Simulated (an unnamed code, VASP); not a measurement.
# One calculation of Ti3H, two programs

File INCAR:

```
SYSTEM = Ti3H
PREC = Accurate
ENCUT = 520
EDIFF = 1E-6
ISMEAR = 0
SIGMA = 0.1
LREAL = .FALSE.
LASPH = .TRUE.
NELM = 80
ALGO = Normal
ISIF = 2
LWAVE = .FALSE.
LCHARG = .FALSE.
LDIPOL = .TRUE.
IDIPOL = 3
DIPOL = 0.5 0.5 0.315
GGA = PE
NBANDS = 47
```

The input KPOINTS:

```
regular mesh
0
G
  6 6 1
  0 0 0
```

POSCAR

```
Ti3H
1.0
    4.6037402164      0.0000000000      0.0000000000
   -2.3018701082      3.9869559799      0.0000000000
    0.0000000000      0.0000000000     22.4968206792
Ti H
6 2
Direct
    0.6666666667      0.3333333333      0.1778029019
    0.3333333333      0.6666666667      0.2195747837
    0.0000000000      0.0000000000      0.2613466656
    0.6666666667      0.3333333333      0.2980472718
    0.3333333333      0.6666666667      0.3304570052
    0.0000000000      0.0000000000      0.3776898434
    0.2121905369      1.0000000000      0.4261411342
    0.7878094631      1.0000000000      0.4261411342
```

Input for the unnamed code:

```yaml
crystal:
  lattice:
    - [4.6037402164, 0.0, 0.0]
    - [-2.3018701082, 3.9869559799, 0.0]
    - [0.0, 0.0, 22.4968206792]
  atoms:
    - { symbol: Ti, position: [0.6666666667, 0.3333333333, 0.1778029019] }
    - { symbol: Ti, position: [0.3333333333, 0.6666666667, 0.2195747837] }
    - { symbol: Ti, position: [0.0, 0.0, 0.2613466656] }
    - { symbol: Ti, position: [0.6666666667, 0.3333333333, 0.2980472718] }
    - { symbol: Ti, position: [0.3333333333, 0.6666666667, 0.3304570052] }
    - { symbol: Ti, position: [0.0, 0.0, 0.3776898434] }
    - { symbol: H, position: [0.2121905369, 1.0, 0.4261411342] }
    - { symbol: H, position: [0.7878094631, 1.0, 0.4261411342] }
basis:
  ecutwfc: 420
kpoints:
  mp_grid: { grid: [6, 6, 1] }
hamiltonian:
  xc: pbe
  pseudopotentials: { kind: paw, paw: { folder: soft_1 } }
scf:
  occupations: { method: gaussian, width: 0.1 }
output:
  forces: true
  eigenvalues: true
efield:
  axis: 3
  dipole_correction: true
  ramp_width: 0.04
```

Alike in both runs: task single point; functional PBE; k mesh 6 × 6 × 1; occupations gaussian, width 0.1 eV; no spin polarisation.

|  | VASP | unnamed code |
| --- | --- | --- |
| version | VASP 6.6.1 | unnamed code |
| potentials or method | VASP PAW PBE potentials, release 64 (Ti_sv, H) | scalar-relativistic, plane waves, PAW |
| plane-wave cutoff (eV) | 520 | 420 |
| valence electrons in the cell | 74 | 74 |

|  | VASP | unnamed code | unnamed code less VASP |
| --- | --- | --- | --- |
| gap on the k mesh at the Fermi level (eV) | none | none | - |
| rms of the force components (eV/Å) | 1.756 | 1.758 | +0.0019 |

Atom by atom the forces differ by 0.006 eV/Å (rms over components). A gap of «none» marks a metal or a gap that the smearing closes.

Cost of the runs:

|  | unnamed code | VASP |
| --- | --- | --- |
| wall time | 45 s | not given |
| run on | 1 thread | 1 core |
| processor | Arm Neoverse V1 | Intel Xeon Platinum 8488C (Sapphire Rapids) |
| launch command | `dft run input.yaml --threads 1 --pin off --max-ram 3072MiB --backend cpu --events-out ev --progress --plain --runs-dir out` | `mpirun -np 1 vasp_std > vasp.out` |

Each time is that of a single run on a host shared with other jobs, which can slow it. A time includes anything else that the run computed. The unnamed code was a development build. These times show the scale of the cost.
